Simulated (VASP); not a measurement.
Wanted: the native input for a VASP 6.6.1 run.

```
Task                   : single point
Functional             : PBE
Potentials or basis    : VASP PAW PBE potentials, release 64 (Ge_d)
Cutoff                 : 500 eV
k mesh                 : 6 × 6 × 6
Occupations            : fermi-dirac, width 0.1 eV
Spin                   : no spin polarisation
Dipole correction      : no
Further INCAR settings : ALGO = Normal; EDIFF = 1e-06; NBANDS = 21
```

The structure of Ge lies in POSCAR:

```
Ge
1.0
   -2.8813858188      0.0000000000      2.8813858188
    0.0000000000      2.8813858188      2.8813858188
   -2.8813858188      2.8813858188      0.0000000000
Ge
2
Direct
    0.0000000000      0.0000000000      0.0000000000
    0.2500000000      0.2500000000      0.2500000000
```

The input as run:

INCAR

```
SYSTEM = Ge
PREC = Accurate ; ENCUT = 500
EDIFF = 1E-6 ; ISMEAR = -1
SIGMA = 0.1 ; LREAL = .FALSE.
LASPH = .TRUE. ; NELM = 120
ALGO = Normal ; ISIF = 2
LWAVE = .FALSE. ; LCHARG = .TRUE.
GGA = PE ; LELF = .TRUE.
LVHAR = .TRUE. ; NBANDS = 21
GGA_COMPAT = .FALSE.
```

KPOINTS

```
regular mesh
0
G
  6 6 6
  0 0 0
```

Potentials or basis: VASP PAW PBE potentials, release 64 (Ge_d).

Launch:

```sh
$ cat potpaw_PBE.64/Ge_d/POTCAR > POTCAR
$ mpirun -np 1 vasp_std > vasp.out
```

Results of the run:

The pressure is 0.0 GPa and the band gap on the k mesh is zero (filled and empty bands touch).

Caveat: semilocal functionals underestimate gaps, and a narrow one can read as zero.

It used 22 s of CPU time on 1 thread of Intel Xeon 8481C, with other jobs on the host.
